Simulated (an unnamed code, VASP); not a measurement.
SnO: VASP beside the unnamed code

```
Sn O
1.0
     3.79860    0.00000    0.00000
     0.00000    3.79860    0.00000
     0.00000    0.00000    4.84080
Sn O
2 2
Cartesian
  1.8993 0.0000 1.1468
  0.0000 1.8993 3.6940
  0.0000 0.0000 0.0000
  1.8993 1.8993 0.0000
```

Alike in both runs: task single point; functional PBEsol; k mesh 6 × 6 × 4; occupations gaussian, width 0.1 eV; no spin polarisation.

```csv
,VASP,unnamed code
version,VASP 6.6.1,unnamed code
potentials or method,"VASP PAW PBE potentials, release 64 (Sn_d, O)","scalar-relativistic, plane waves, PAW"
plane-wave cutoff (eV),520,420
valence electrons in the cell,40,40
```

|  | VASP | unnamed code | unnamed code less VASP |
| --- | --- | --- | --- |
| gap on the k mesh at the Fermi level (eV) | 0.05 | 0.04 | -0.013 |
| least direct gap on the mesh (eV) | 1.92 | 1.94 | +0.012 |
| pressure (GPa) | 0.8 | 0.5 | -0.25 |
| traceless stress, the component that is largest in VASP (GPa) | -0.17 | -0.18 | -0.008 |
| rms of the force components (eV/Å) | 0.128 | 0.092 | -0.0351 |

VASP's potentials were made for PBE, not for PBEsol. Atom by atom the forces differ by 0.035 eV/Å (rms over components).

Run times:

|  | VASP | unnamed code |
| --- | --- | --- |
| wall time | not given | 6.9 s |
| run on | 1 core | 1 thread |
| processor | Intel Xeon 6975P-C (Granite Rapids) | Intel Xeon Platinum 8259CL (Skylake/Cascade Lake) |
| launch command | `mpirun -np 1 vasp_std > vasp.out` | `dft run input.yaml --threads 1 --pin off --max-ram 2560MiB --backend cpu --events-out ev --progress --plain --runs-dir out` |

Each time is that of a single run on a host shared with other jobs, which can slow it. A time includes anything else that the run computed. The unnamed code was a development build. These times show the scale of the cost.
